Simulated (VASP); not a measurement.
# RbScCl2 (R-3m) in VASP: notebook

RbScCl2 is run at these levels: PBEsol; tasks: single point.

Program: VASP 6.6.1. These are calculated values, not measurements. Logs are shortened: lines on timing, memory, paths and dates and some standing lists are left out, and cuts for length are marked.

### 1 The cell of the first run

It takes space group R-3m (No. 166, trigonal). Conventional cell: a = 3.912 Å, b = 3.912 Å, c = 23.141 Å, α = 90.00°, β = 90.00°, γ = 120.00°. Rb (site symmetry -3m) has 6 Cl at 3.32 Å and 6 Rb at 3.91 Å and 6 Sc at 4.47 Å within 4.5 Å. Sc (site symmetry -3m) has 6 Cl at 2.67 Å within 3.5 Å. Within 3.7 Å of Cl (site symmetry 3m) lie 3 Sc at 2.67 Å and 3 Rb at 3.32 Å and 3 Cl at 3.63 Å.

### 2 Single point, PBEsol

File INCAR:

```
SYSTEM = RbScCl2
ALGO = Normal
EDIFF = 1E-6
ENCUT = 500
GGA = PS
GGA_COMPAT = .False.
ISIF = 2
ISMEAR = -1
LASPH = .True.
LCHARG = .False.
LREAL = .False.
LWAVE = .False.
NBANDS = 25
NELM = 120
PREC = Accurate
SIGMA = 0.1022
```

File KPOINTS:

```
k-points
0
Gamma
  5 5 5
  0 0 0
```

File POSCAR:

```
RbScCl2
1.0
    1.9559750000      3.3878470000      0.0000000000
   -1.9559750000      3.3878470000      0.0000000000
    0.0000000000     -2.2585610000      7.7137900000
Rb Sc Cl
1 1 2
Direct
    0.0000000000      0.0000000000      0.0000000000
    0.5000000000      0.5000000000      0.5000000000
    0.2281100000      0.2281100000      0.6843300000
    0.7718900000      0.7718900000      0.3156700000
```

Potentials or basis: VASP PAW PBE potentials, release 64 (Rb_sv, Sc_sv, Cl).

On the command line:

```bash
$ cat potpaw_PBE.64/Rb_sv/POTCAR potpaw_PBE.64/Sc_sv/POTCAR potpaw_PBE.64/Cl/POTCAR > POTCAR
$ mpirun -np 1 vasp_std > vasp.out
```

OUTCAR:

```text
SYSTEM = RbScCl2
   EDIFF = 1E-6
   ENCUT = 500
   GGA = PS
   ISIF = 2
   ISMEAR = -1
   LASPH = .True.
   LREAL = .False.
   NELM = 120
   PREC = Accurate

 ion  position               nearest neighbor table
   1  0.000  0.000  0.000-   3 3.32   4 3.32   4 3.32   4 3.32   3 3.32   3 3.32   2 4.47   2 4.47
                             2 4.47   2 4.47   2 4.47   2 4.47
   2  0.500  0.500  0.500-   3 2.67   4 2.67   3 2.67   3 2.67   4 2.67   4 2.67   1 4.47   1 4.47
                             1 4.47   1 4.47   1 4.47   1 4.47
   3  0.228  0.228  0.684-   2 2.67   2 2.67   2 2.67   1 3.32   1 3.32   1 3.32
   4  0.772  0.772  0.316-   2 2.67   2 2.67   2 2.67   1 3.32   1 3.32   1 3.32

  LATTYP: Found a trigonal (rhomboedric) cell.
 ALAT       =     8.0376415219
 COS(alpha) =     0.8815597462

  Lattice vectors:

 A1 = (   1.9559750000,   1.1292860000,   7.7137900000)
 A2 = (  -1.9559750000,   1.1292860000,   7.7137900000)
 A3 = (   0.0000000000,  -2.2585610000,   7.7137900000)

Analysis of symmetry for initial positions (statically):
=====================================================================
 Subroutine PRICEL returns:
 Original cell was already a primitive cell.

 Routine SETGRP: Setting up the symmetry group for a
 trigonal (rhombohedral) supercell.

 Subroutine GETGRP returns: Found 12 space group operations
 (whereof 12 operations were pure point group operations)
 out of a pool of 12 trial point group operations.

The static configuration has the point symmetry D_3d.

Analysis of symmetry for dynamics (positions and initial velocities):
=====================================================================
 Subroutine PRICEL returns:
 Original cell was already a primitive cell.

 Routine SETGRP: Setting up the symmetry group for a
 trigonal (rhombohedral) supercell.

 Subroutine GETGRP returns: Found 12 space group operations
 (whereof 12 operations were pure point group operations)
 out of a pool of 12 trial point group operations.

The dynamic configuration has the point symmetry D_3d.

 Subroutine INISYM returns: Found 12 space group operations
 (whereof 12 operations are pure point group operations),
 and found     1 'primitive' translations

----------------------------------------------------------------------------------------

                                     Primitive cell

  volume of cell :     102.2315

  direct lattice vectors                    reciprocal lattice vectors
     1.955975000  3.387847000  0.000000000     0.255626989  0.147586358  0.043212583
    -1.955975000  3.387847000  0.000000000    -0.255626989  0.147586358  0.043212583
     0.000000000 -2.258561000  7.713790000     0.000000000  0.000000000  0.129637960

  length of vectors
     3.911949066  3.911949066  8.037639825     0.298318987  0.298318987  0.129637960

  position of ions in fractional coordinates (direct lattice)
     0.000000000  0.000000000  0.000000000
     0.500000000  0.500000000  0.500000000
     0.228110000  0.228110000  0.684330000
     0.771890000  0.771890000  0.315670000

  ion indices of the primitive-cell ions
   primitive index   ion index
                 1           1
                 2           2
                 3           3
                 4           4

----------------------------------------------------------------------------------------

 KPOINTS: k-points

Automatic generation of k-mesh.
 Grid dimensions read from file:
 generate k-points for:    5    5    5

 Generating k-lattice:

  Cartesian coordinates                     Fractional coordinates (reciprocal lattice)
     0.051125398  0.029517272  0.008642517     0.200000000  0.000000000  0.000000000
    -0.051125398  0.029517272  0.008642517     0.000000000  0.200000000  0.000000000
     0.000000000  0.000000000  0.025927592     0.000000000  0.000000000  0.200000000

  Length of vectors
     0.059663797  0.059663797  0.025927592

  Shift w.r.t. Gamma in fractional coordinates (k-lattice)
     0.000000000  0.000000000  0.000000000

 Subroutine IBZKPT returns following result:
 ===========================================

 Found     19 irreducible k-points:

 Following reciprocal coordinates:
            Coordinates               Weight
  0.000000  0.000000  0.000000      1.000000
  0.200000  0.000000 -0.000000      6.000000
  0.400000  0.000000 -0.000000      6.000000
  0.200000  0.200000 -0.000000      6.000000
  0.400000  0.200000 -0.000000     12.000000
 -0.400000  0.200000  0.000000     12.000000
[... 11 lines left out ...]
  0.000000  0.000000  0.400000      2.000000
  0.200000  0.000000  0.400000      6.000000
   k-points           NKPTS =     19   k-points in BZ     NKDIM =     19   number of bands    NBANDS=     25
   number of dos      NEDOS =    301   number of ions     NIONS =      4
   total plane-waves  NPLWV =  54000
   dimension x,y,z NGX =    30 NGY =   30 NGZ =   60
   dimension x,y,z NGXF=    60 NGYF=   60 NGZF=  120
   ions per type =               1   1   2
   NGX,Y,Z   is equivalent  to a cutoff of  12.75, 12.75, 12.41 a.u.
   NGXF,Y,Z  is equivalent  to a cutoff of  25.50, 25.50, 24.82 a.u.
 SYSTEM =  RbScCl2
   PREC   = accura    normal or accurate (medium, high low for compatibility)
   ISTART =      0    job   : 0-new  1-cont  2-samecut
   ICHARG =      2    charge: 1-file 2-atom 10-const
   ISPIN  =      1    spin polarized calculation?
   LNONCOLLINEAR =      F non collinear calculations
   LSORBIT =      F    spin-orbit coupling
   LASPH  =      T    aspherical Exc in radial PAW
   ENCUT  =  500.0 eV  36.75 Ry    6.06 a.u.   7.13  7.13 14.65*2*pi/ulx,y,z
   NELM   =    120;   NELMIN=  2; NELMDL= -5     # of ELM steps
   EDIFF  = 0.1E-05   stopping-criterion for ELM
   LREAL  =      F    real-space projection
   EDIFFG = 0.1E-04   stopping-criterion for IOM
   NSW    =      0    number of steps for IOM
   IBRION =     -1    ionic relax: 0-MD 1-quasi-New 2-CG
   NFREE  =      0    steps in history (QN), initial steepest desc. (CG)
   ISIF   =      2    stress and relaxation
   ISYM   =      2    0-nonsym 1-usesym 2-fastsym
   POTIM  = 0.5000    time-step for ionic-motion
   TEBEG  =    0.0;   TEEND  =   0.0 temperature during run
   PSTRESS=    0.0 pullay stress
   NELECT =      34.0000    total number of electrons
   NUPDOWN=      -1.0000    fix difference up-down
   EMIN   =  10.00;   EMAX   =-10.00  energy-range for DOS
   EFERMI =   0.00;   METHOD = LEGACY
   ISMEAR =    -1;   SIGMA  =   0.10  broadening in eV -4-tet -1-fermi 0-gaus
   EFERMI_NEDOS =   21; number of points for ismear=-14 and -15
   IALGO  =     38    algorithm
   IMIX   =      4    mixing-type and parameters
     AMIX     =   0.40;   BMIX     =  1.00
     AMIX_MAG =   1.60;   BMIX_MAG =  1.00
  volume/ion in A,a.u.               =      25.56       172.47
  Fermi-wavevector in a.u.,A,eV,Ry     =   1.134243  2.143409 17.503998  1.286508
  Thomas-Fermi vector in A             =   2.270947
   LORBIT       =      0    0 simple, 1 ext, 2 COOP (PROOUT), +10 PAW based schemes
   GGA     = PS    functional components
   LHFCALC =     F    Hartree Fock is set to
   AEXX    =    0.0000 exact exchange contribution
   IVDW    =     0    specifies the selected vdW correction
   LEPSILON=     F    determine dielectric tensor
   LRPA    =     F    only Hartree local field effects (RPA)
 non-spin polarized calculation
  energy-cutoff  :      500.00
  volume of cell :      102.23
 maximum number of plane-waves:      2613
 NGX is ok and might be reduce to    30

 number of electron      34.0000000 magnetization

 Free energy of the ion-electron system (eV)
  ---------------------------------------------------
  ext. energy  EPLUGINS =         0.00000000
  ---------------------------------------------------
  free energy    TOTEN  =       -16.98947843 eV

  energy without entropy =      -16.86222965  energy(sigma->0) =      -16.92585404

 E-fermi :   5.2486     XC(G=0):  -9.1504

 val. band max:        5.2481799656   @ k =   0.4000   0.2000   0.2000
 cond. band min:       5.2515580231   @ k =   0.2000   0.0000   0.2000
 fundamental gap:      0.0033780574
 Fermi energy:         5.2485549857

 k-point     1 :       0.0000    0.0000    0.0000
  band No.  band energies     occupation
      1     -45.1582      2.00000
      2     -24.0263      2.00000
      3     -23.9381      2.00000
      4     -23.9381      2.00000
      5     -23.9246      2.00000
      6     -13.4187      2.00000
[... 17 lines left out ...]
     24       6.9687      0.00000
     25       9.2294      0.00000

 k-point     2 :       0.2000    0.0000   -0.0000
  band No.  band energies     occupation
      1     -45.1565      2.00000
      2     -24.0011      2.00000
      3     -23.9666      2.00000
      4     -23.9439      2.00000
      5     -23.9169      2.00000
      6     -13.2909      2.00000
[... 17 lines left out ...]
     24       7.9425      0.00000
     25       8.9456      0.00000

 k-point     3 :       0.4000    0.0000   -0.0000
  band No.  band energies     occupation
      1     -45.1538      2.00000
      2     -24.0142      2.00000
      3     -23.9575      2.00000
      4     -23.9532      2.00000
      5     -23.9044      2.00000
      6     -13.0769      2.00000
[... 17 lines left out ...]
     24       8.6108      0.00000
     25       8.8919      0.00000

 k-point     4 :       0.2000    0.2000   -0.0000
  band No.  band energies     occupation
      1     -45.1565      2.00000
      2     -24.0012      2.00000
      3     -23.9667      2.00000
      4     -23.9439      2.00000
      5     -23.9167      2.00000
      6     -13.2981      2.00000
[... 17 lines left out ...]
     24       7.8952      0.00000
     25       8.7462      0.00000

 k-point     5 :       0.4000    0.2000   -0.0000
  band No.  band energies     occupation
      1     -45.1544      2.00000
      2     -23.9974      2.00000
      3     -23.9657      2.00000
      4     -23.9596      2.00000
      5     -23.9067      2.00000
      6     -13.1182      2.00000
[... 17 lines left out ...]
     24       8.2004      0.00000
     25       9.0013      0.00000

 k-point     6 :      -0.4000    0.2000    0.0000
  band No.  band energies     occupation
      1     -45.1530      2.00000
      2     -24.0109      2.00000
      3     -23.9734      2.00000
      4     -23.9445      2.00000
      5     -23.9010      2.00000
      6     -13.0074      2.00000
[... 17 lines left out ...]
     24       8.4022      0.00000
     25       8.8718      0.00000
[... 253 lines left out ...]
 k-point    16 :      -0.4000    0.2000    0.2000
  band No.  band energies     occupation
      1     -45.1530      2.00000
      2     -24.0107      2.00000
      3     -23.9734      2.00000
      4     -23.9445      2.00000
      5     -23.9010      2.00000
      6     -13.0015      2.00000
[... 17 lines left out ...]
     24       8.5655      0.00000
     25       8.7397      0.00000

 k-point    17 :       0.4000    0.4000    0.2000
  band No.  band energies     occupation
      1     -45.1538      2.00000
      2     -24.0136      2.00000
      3     -23.9584      2.00000
      4     -23.9532      2.00000
      5     -23.9042      2.00000
      6     -13.0687      2.00000
[... 17 lines left out ...]
     24       8.1218      0.00000
     25       8.8303      0.00000

 k-point    18 :       0.0000    0.0000    0.4000
  band No.  band energies     occupation
      1     -45.1582      2.00000
      2     -24.0284      2.00000
      3     -23.9381      2.00000
      4     -23.9381      2.00000
      5     -23.9224      2.00000
      6     -13.4622      2.00000
[... 17 lines left out ...]
     24       6.7673      0.00000
     25       9.0684      0.00000

 k-point    19 :       0.2000    0.0000    0.4000
  band No.  band energies     occupation
      1     -45.1565      2.00000
      2     -24.0022      2.00000
      3     -23.9672      2.00000
      4     -23.9439      2.00000
      5     -23.9152      2.00000
      6     -13.3197      2.00000
[... 17 lines left out ...]
     24       8.0313      0.00000
     25       8.1994      0.00000

------------------------ aborting loop because EDIFF is reached ----------------------------------------

  FORCE on cell =-STRESS in cart. coord.  units (eV):
  Direction    XX          YY          ZZ          XY          YZ          ZX
  --------------------------------------------------------------------------------------
  -------------------------------------------------------------------------------------
  Total       -1.1834245     -1.1834238     -0.4818379      0.0000000     -0.0000002     -0.0000000
  in kB      -18.5466830    -18.5466711     -7.5513861      0.0000000     -0.0000036     -0.0000000
  external PRESSURE =     -14.8815801 kB  Pullay stress =       0.0000000 kB

 VOLUME and BASIS-vectors are now :
 -----------------------------------------------------------------------------
  energy-cutoff  :      500.00
  volume of cell :      102.23
      direct lattice vectors                 reciprocal lattice vectors
     1.955975000  3.387847000  0.000000000     0.255626989  0.147586358  0.043212583
    -1.955975000  3.387847000  0.000000000    -0.255626989  0.147586358  0.043212583
     0.000000000 -2.258561000  7.713790000     0.000000000  0.000000000  0.129637960

 POSITION                                       TOTAL-FORCE (eV/Angst)
 -----------------------------------------------------------------------------------
      0.00000      0.00000      0.00000         0.000000     -0.000000      0.000000
      0.00000      2.25857      3.85690        -0.000000      0.000000      0.000000
      0.00000      0.00000      5.27878         0.000000      0.000000      0.016610
      0.00000      4.51713      2.43501         0.000000     -0.000000     -0.016610
 -----------------------------------------------------------------------------------
    total drift:                                0.000000     -0.000000      0.000000

  FREE ENERGIE OF THE ION-ELECTRON SYSTEM (eV)
  ---------------------------------------------------
  free  energy   TOTEN  =       -16.9894784273 eV

  energy  without entropy=      -16.8622296507  energy(sigma->0) =      -16.92585404
```

Wall time 99 s (1 thread of Intel Xeon 8481C, shared host); peak memory 0.24 GiB.

What came out:

| Property | Result |
| --- | --- |
| Free energy | -16.9895 eV |
| Pressure | -1.5 GPa |
| Largest force | 0.017 eV/Å |
| Band gap on the k mesh | zero (bands 17 and 18 overlap by 0.17 eV) |

Forces in eV/Å, atoms in the order of the input:
```
Rb   0.000  0.000  0.000
Sc   0.000  0.000  0.000
Cl   0.000  0.000  0.017
Cl   0.000  0.000 -0.017
```

Stress tensor (GPa, compression positive):
```
-1.85  0.00  0.00
 0.00 -1.85  0.00
 0.00  0.00 -0.76
```

Caveat: the k points lie up to 0.37 Å⁻¹ apart; the PAW data sets were made with another functional, which shifts forces and pressure a little.

(Part 1 of 2 ends here.)
